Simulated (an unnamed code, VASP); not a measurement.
**Pb: VASP beside the unnamed code**

File INCAR:

```
  PREC = Accurate
  ENCUT = 520
  EDIFF = 1E-6
  ISMEAR = 0
  SIGMA = 0.15
  LREAL = False
  LASPH = True
  NELM = 100
  ALGO = Fast
  ISIF = 2
  LWAVE = False
  LCHARG = False
  GGA = PS
  NBANDS = 13
```

File KPOINTS:

```
Automatic mesh
0
Gamma
  18 18 18
```

The input POSCAR:

```
Pb
1.0
   -2.0898616559      2.0898616559      1.7763824075
    2.0898616559     -2.0898616559      1.7763824075
    2.0898616559      2.0898616559     -1.7763824075
Pb
1
Direct
    0.0000000000      0.0000000000      0.0000000000
```

Input for the unnamed code:

```yaml
crystal:
  lattice:
    - [-2.0898616559, 2.0898616559, 1.7763824075]
    - [2.0898616559, -2.0898616559, 1.7763824075]
    - [2.0898616559, 2.0898616559, -1.7763824075]
  atoms:
    - { symbol: Pb, position: [0.0, 0.0, 0.0] }
basis:
  ecutwfc: 420
kpoints:
  mp_grid: { grid: [18, 18, 18] }
hamiltonian:
  xc: pbesol
scf:
  occupations: { method: gaussian, width: 0.15 }
output:
  forces: true
  stress: true
  eigenvalues: true
```

Alike in both runs: task single point; functional PBEsol; k mesh 18 × 18 × 18; occupations gaussian, width 0.15 eV; no spin polarisation.

|  | VASP | unnamed code |
| --- | --- | --- |
| version | VASP 6.6.1 | unnamed code |
| potentials or method | VASP PAW PBE potentials, release 64 (Pb_d) | scalar-relativistic, plane waves, PAW |
| plane-wave cutoff (eV) | 520 | 420 |
| valence electrons in the cell | 14 | 14 |

VASP gave:

```
gap on the k mesh at the Fermi level (eV)                     : none
pressure (GPa)                                                : -1.5
traceless stress, the component that is largest in VASP (GPa) : -0.17
```

Problem. Which values does the unnamed code return?

Solution. gap on the k mesh at the Fermi level (eV): none; pressure (GPa): -1.4; traceless stress, the component that is largest in VASP (GPa): -0.17.

VASP's potentials were made for PBE, not for PBEsol. A gap of «none» marks a metal or a gap that the smearing closes. With one functional, cell and mesh, what is left measures potentials, basis and numerics.

Neither program's run includes spin-orbit coupling.
